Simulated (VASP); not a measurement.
Write the native input for VASP 6.6.1 that does the following.

| Property | Result |
| --- | --- |
| Task | single point |
| Functional | PBE |
| Potentials or basis | VASP PAW PBE potentials, release 64 (Fe, O) |
| Cutoff | 520 eV |
| k mesh | 11 × 11 × 11 |
| Occupations | fermi-dirac, width 0.0612256 eV |
| Spin | no spin polarisation |
| Dipole correction | no |
| Further INCAR settings | ALGO = Normal; EDIFF = 1e-06; NBANDS = 59 |

The structure of Fe2O5 (cubic X2O5 type) lies in POSCAR:

```
Fe2O5
1.0
    4.8111606334      0.0000000000      0.0000000000
    0.0000000000      4.8111606334      0.0000000000
    0.0000000000      0.0000000000      4.8111606334
Fe O
4 10
Direct
    0.0000000000      0.0000000000      0.0000000000
    0.5000000000      0.5000000000      0.0000000000
    0.5000000000      0.0000000000      0.5000000000
    0.0000000000      0.5000000000      0.5000000000
    0.5000000000      0.0000000000      0.0000000000
    0.0000000000      0.5000000000      0.0000000000
    0.0000000000      0.0000000000      0.5000000000
    0.5000000000      0.5000000000      0.5000000000
    0.7500000000      0.7500000000      0.2500000000
    0.7500000000      0.2500000000      0.7500000000
    0.2500000000      0.7500000000      0.7500000000
    0.7500000000      0.2500000000      0.2500000000
    0.2500000000      0.7500000000      0.2500000000
    0.2500000000      0.2500000000      0.7500000000
```

These files were run (other wordings do the same):

INCAR

```
SYSTEM = Fe2O5
PREC = Accurate
ENCUT = 520
EDIFF = 1E-6
ISMEAR = -1
SIGMA = 0.06122561905347299
LREAL = .FALSE.
LASPH = .TRUE.
NELM = 100
ALGO = Normal
ISIF = 2
LWAVE = .FALSE.
LCHARG = .FALSE.
GGA = PE
NBANDS = 59
```

KPOINTS

```
regular mesh
0
G
  11 11 11
  0 0 0
```

Potentials or basis: VASP PAW PBE potentials, release 64 (Fe, O).

Run with:

```console
$ cat potpaw_PBE.64/Fe/POTCAR potpaw_PBE.64/O/POTCAR > POTCAR
$ mpirun -np 1 vasp_std > vasp.out
```

Results of the run:

```
Pressure               : 9.8 GPa
Band gap on the k mesh : zero (band 46 reaches 5.83 eV, above the bottom of band 47 at 5.06 eV)
```

Caveat: the run has no spin polarisation; semilocal functionals often make such compounds metallic where correlation or magnetic order opens a gap, which also shifts bond lengths.

It took 17 min on 1 thread of Oxide Virtual Turin-like Processor, with other jobs on the host, peak memory 0.34 GiB.
